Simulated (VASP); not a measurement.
A run of VASP 6.6.1 is set up as follows.

Contents of INCAR:

```
PREC = Accurate
ENCUT = 600
EDIFF = 1E-6
ISMEAR = 0
SIGMA = 0.01
LREAL = F
LASPH = T
NELM = 120
ALGO = Normal
ISIF = 2
LWAVE = F
LCHARG = F
GGA = PS
NBANDS = 56
GGA_COMPAT = F
```

KPOINTS

```
regular mesh
0
Gamma
  4 4 4
```

POSCAR

```
HfO2
1.0
    5.0699038911      0.0220741320      0.0220741320
    0.0220741320      5.0699038911      0.0220741320
    0.0220741320      0.0220741320      5.0699038911
Hf O
4 8
Direct
   -0.0067264232     -0.0067264232     -0.0067264232
    0.9968240347      0.4959504657      0.4959504657
    0.4959504657      0.9968240347      0.4959504657
    0.4959504657      0.4959504657      0.9968240347
    0.2739653832      0.2739653832      0.2739653832
    0.2257498875      0.2257498875      0.7679153885
    0.2257498875      0.7679153885      0.2257498875
    0.2715787742      0.7184598635      0.7184598635
    0.7679153885      0.2257498875      0.2257498875
    0.7184598635      0.2715787742      0.7184598635
    0.7184598635      0.7184598635      0.2715787742
    0.7655256093      0.7655256093      0.7655256093
```

Potentials or basis: VASP PAW PBE potentials, release 64 (Hf_pv, O).

Command:

```console
$ cat potpaw_PBE.64/Hf_pv/POTCAR potpaw_PBE.64/O/POTCAR > POTCAR
$ mpirun -np 1 vasp_std > vasp.out
```

(1) Predict the largest force.

(2) Estimate the band gap on the k mesh.

(3) Estimate the pressure.

Answers

(1) 0.025 eV/Å.

(2) 4.31 eV (least direct gap 4.34 eV).

(3) -3.9 GPa.

Caveat: the cell stands under tension; the PAW data sets were made with another functional, which shifts forces and pressure a little; spin-orbit coupling is left out, which moves the levels of the heavy elements.

Run time: the PBEsol single point behind this (12 atoms in its input) took 2.3 min on one MPI rank of Intel Xeon 8481C. The host was shared with other jobs.
